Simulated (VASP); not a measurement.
# MgCd3Se4 (I-43m) in VASP: single point with PBE

Aim: the single point of MgCd3Se4 with PBE.

All numbers are computed with VASP 6.6.1; they aren't measurements. Logs are shortened: lines on timing, memory, paths and dates and some standing lists are left out, and cuts for length are marked.

### 1 The cell of the first run

Symmetry: I-43m, No. 217, cubic system. The conventional cell has a = 7.153 Å, b = 7.153 Å, c = 7.153 Å, α = 90.00°, β = 90.00°, γ = 90.00°. Within 3.4 Å of Mg (site symmetry -43m) lie 4 Se at 2.54 Å. Within 3.9 Å of Cd (site symmetry -42m) lie 8 Se at 2.96 to 3.32 Å and 2 Mg at 3.58 Å and 4 Cd at 3.58 Å. Se (site symmetry 3m) has 1 Mg at 2.54 Å and 6 Cd at 2.96 to 3.32 Å within 3.4 Å.

### 2 Single point, PBE

The input, INCAR:

```
PREC = Accurate
ENCUT = 600
EDIFF = 1E-6
ISMEAR = 0
SIGMA = 0.15
LREAL = False
LASPH = True
NELM = 120
ALGO = Normal
ISIF = 2
LWAVE = False
LCHARG = False
GGA = PE
NBANDS = 41
GGA_COMPAT = False
```

The input, KPOINTS:

```
regular mesh
0
Gamma
  2 2 2
```

The input, POSCAR:

```
MgCd3Se4
1.0
   -3.5764427284      3.5764427284      3.5764427284
    3.5764427284     -3.5764427284      3.5764427284
    3.5764427284      3.5764427284     -3.5764427284
Mg Cd Se
1 3 4
Direct
    0.0000000000      0.0000000000      0.0000000000
    0.0000000000      0.5000000000      0.5000000000
    0.5000000000      0.0000000000      0.5000000000
    0.5000000000      0.5000000000      0.0000000000
    0.4108002668      0.4108002668      0.4108002668
    0.5891997332      0.0000000000      0.0000000000
    0.0000000000      0.0000000000      0.5891997332
    0.0000000000      0.5891997332      0.0000000000
```

Potentials or basis: VASP PAW PBE potentials, release 64 (Mg, Cd, Se).

Started as:

```
cat potpaw_PBE.64/Mg/POTCAR potpaw_PBE.64/Cd/POTCAR potpaw_PBE.64/Se/POTCAR > POTCAR
mpirun -np 1 vasp_std > vasp.out
```

OUTCAR:

```text
PREC = Accurate
   ENCUT = 600
   EDIFF = 1E-6
   ISMEAR = 0
   LREAL = False
   LASPH = True
   NELM = 120
   ISIF = 2
   GGA = PE

 ion  position               nearest neighbor table
   1  0.000  0.000  0.000-   5 2.54   6 2.54   7 2.54   8 2.54   3 3.58   4 3.58   2 3.58   2 3.58
                             3 3.58   4 3.58
   2  0.000  0.500  0.500-   5 2.96   7 2.96   8 2.96   6 2.96   3 3.58   4 3.58   1 3.58   1 3.58
                             4 3.58   3 3.58
   3  0.500  0.000  0.500-   5 2.96   6 2.96   7 2.96   8 2.96   2 3.58   4 3.58   4 3.58   1 3.58
                             1 3.58   2 3.58
   4  0.500  0.500  0.000-   5 2.96   6 2.96   8 2.96   7 2.96   2 3.58   3 3.58   3 3.58   2 3.58
                             1 3.58   1 3.58
   5  0.411  0.411  0.411-   1 2.54   2 2.96   3 2.96   4 2.96
   6  0.589  0.000  0.000-   1 2.54   2 2.96   3 2.96   4 2.96
   7  0.000  0.000  0.589-   1 2.54   4 2.96   2 2.96   3 2.96
   8  0.000  0.589  0.000-   1 2.54   3 2.96   2 2.96   4 2.96

  LATTYP: Found a body centered cubic cell.
 ALAT       =     7.1528854568

  Lattice vectors:

 A1 = (  -3.5764427284,   3.5764427284,   3.5764427284)
 A2 = (   3.5764427284,  -3.5764427284,   3.5764427284)
 A3 = (   3.5764427284,   3.5764427284,  -3.5764427284)

Analysis of symmetry for initial positions (statically):
=====================================================================
 Subroutine PRICEL returns:
 Original cell was already a primitive cell.

 Routine SETGRP: Setting up the symmetry group for a
 body centered cubic supercell.

 Subroutine GETGRP returns: Found 24 space group operations
 (whereof 24 operations were pure point group operations)
 out of a pool of 48 trial point group operations.

The static configuration has the point symmetry T_d .

Analysis of symmetry for dynamics (positions and initial velocities):
=====================================================================
 Subroutine PRICEL returns:
 Original cell was already a primitive cell.

 Routine SETGRP: Setting up the symmetry group for a
 body centered cubic supercell.

 Subroutine GETGRP returns: Found 24 space group operations
 (whereof 24 operations were pure point group operations)
[... 92 lines left out ...]
   EDIFF  = 0.1E-05   stopping-criterion for ELM
   LREAL  =      F    real-space projection
   EDIFFG = 0.1E-04   stopping-criterion for IOM
   NSW    =      0    number of steps for IOM
   IBRION =     -1    ionic relax: 0-MD 1-quasi-New 2-CG
   NFREE  =      0    steps in history (QN), initial steepest desc. (CG)
   ISIF   =      2    stress and relaxation
   ISYM   =      2    0-nonsym 1-usesym 2-fastsym
   POTIM  = 0.5000    time-step for ionic-motion
   TEBEG  =    0.0;   TEEND  =   0.0 temperature during run
   PSTRESS=    0.0 pullay stress
   NELECT =      62.0000    total number of electrons
   NUPDOWN=      -1.0000    fix difference up-down
   EMIN   =  10.00;   EMAX   =-10.00  energy-range for DOS
   EFERMI =   0.00;   METHOD = LEGACY
   ISMEAR =     0;   SIGMA  =   0.15  broadening in eV -4-tet -1-fermi 0-gaus
   EFERMI_NEDOS =   21; number of points for ismear=-14 and -15
   IALGO  =     38    algorithm
   IMIX   =      4    mixing-type and parameters
     AMIX     =   0.40;   BMIX     =  1.00
     AMIX_MAG =   1.60;   BMIX_MAG =  1.00
  volume/ion in A,a.u.               =      22.87       154.35
  Fermi-wavevector in a.u.,A,eV,Ry     =   1.141303  2.156749 17.722561  1.302572
  Thomas-Fermi vector in A             =   2.278003
   LORBIT       =      0    0 simple, 1 ext, 2 COOP (PROOUT), +10 PAW based schemes
   GGA     = PE    functional components
   LHFCALC =     F    Hartree Fock is set to
   AEXX    =    0.0000 exact exchange contribution
   IVDW    =     0    specifies the selected vdW correction
   LEPSILON=     F    determine dielectric tensor
   LRPA    =     F    only Hartree local field effects (RPA)
 non-spin polarized calculation
 Gauss-broadening in eV      SIGMA  =   0.15
  energy-cutoff  :      600.00
  volume of cell :      182.98
 maximum number of plane-waves:      6108
 NGX is ok and might be reduce to    50
   NGX = 25   NGY = 25   NGZ = 25

 number of electron      62.0000012 magnetization

 Free energy of the ion-electron system (eV)
  ---------------------------------------------------
  ext. energy  EPLUGINS =         0.00000000
  ---------------------------------------------------
  free energy    TOTEN  =       -21.23133803 eV

  energy without entropy =      -21.20241336  energy(sigma->0) =      -21.21687570

 E-fermi :   2.8390     XC(G=0):  -9.9639

 val. band max:        2.7933471775   @ k =   0.5000   0.5000   0.5000
 cond. band min:       3.9545352208   @ k =   0.0000   0.0000   0.0000
 fundamental gap:      1.1611880433
 Fermi energy:         2.8390330721

 k-point     1 :       0.0000    0.0000    0.0000
  band No.  band energies     occupation
      1     -10.2997      2.00000
      2      -9.1369      2.00000
      3      -9.1369      2.00000
      4      -9.1369      2.00000
      5      -5.7502      2.00000
      6      -5.7502      2.00000
[... 121 lines left out ...]
     40       6.7743      0.00000
     41       9.7551      0.00000

------------------------ aborting loop because EDIFF is reached ----------------------------------------

  FORCE on cell =-STRESS in cart. coord.  units (eV):
  Direction    XX          YY          ZZ          XY          YZ          ZX
  --------------------------------------------------------------------------------------
  -------------------------------------------------------------------------------------
  Total        0.0631644      0.0631644      0.0631644      0.0000000      0.0000000     -0.0000000
  in kB        0.5530562      0.5530562      0.5530562      0.0000000      0.0000000     -0.0000000
  external PRESSURE =       0.5530562 kB  Pullay stress =       0.0000000 kB

 VOLUME and BASIS-vectors are now :
 -----------------------------------------------------------------------------
  energy-cutoff  :      600.00
  volume of cell :      182.98
      direct lattice vectors                 reciprocal lattice vectors
    -3.576442728  3.576442728  3.576442728     0.000000000  0.139803721  0.139803721
     3.576442728 -3.576442728  3.576442728     0.139803721  0.000000000  0.139803721
     3.576442728  3.576442728 -3.576442728     0.139803721  0.139803721  0.000000000

 POSITION                                       TOTAL-FORCE (eV/Angst)
 -----------------------------------------------------------------------------------
      0.00000      0.00000      0.00000         0.000000      0.000000     -0.000000
      3.57644      0.00000      0.00000         0.000000      0.000000     -0.000000
      0.00000      3.57644      0.00000         0.000000      0.000000     -0.000000
      0.00000      0.00000      3.57644         0.000000      0.000000     -0.000000
      1.46920      1.46920      1.46920         0.075940      0.075940      0.075940
     -2.10724      2.10724      2.10724         0.075940     -0.075940     -0.075940
      2.10724      2.10724     -2.10724        -0.075940     -0.075940      0.075940
      2.10724     -2.10724      2.10724        -0.075940      0.075940     -0.075940
 -----------------------------------------------------------------------------------
    total drift:                               -0.000000     -0.000000     -0.000000

  FREE ENERGIE OF THE ION-ELECTRON SYSTEM (eV)
  ---------------------------------------------------
  free  energy   TOTEN  =       -21.2313380343 eV

  energy  without entropy=      -21.2024133618  energy(sigma->0) =      -21.21687570
```

It took 22 s on 1 thread of Intel Xeon 6975P-C (Granite Rapids), shared host; peak memory 0.34 GiB.

What came out:

| Property | Result |
| --- | --- |
| Free energy | -21.2313 eV |
| Pressure | 0.1 GPa |
| Largest force | 0.132 eV/Å |
| Band gap on the k mesh | zero (band 31 reaches 2.79 eV, above the bottom of band 32 at 2.11 eV) |

Forces in eV/Å, atoms in the order of the input:
```
Mg   0.000  0.000  0.000
Cd   0.000  0.000  0.000
Cd   0.000  0.000  0.000
Cd   0.000  0.000  0.000
Se   0.076  0.076  0.076
Se   0.076 -0.076 -0.076
Se  -0.076 -0.076  0.076
Se  -0.076  0.076 -0.076
```

Caveat: the k points lie up to 0.62 Å⁻¹ apart.
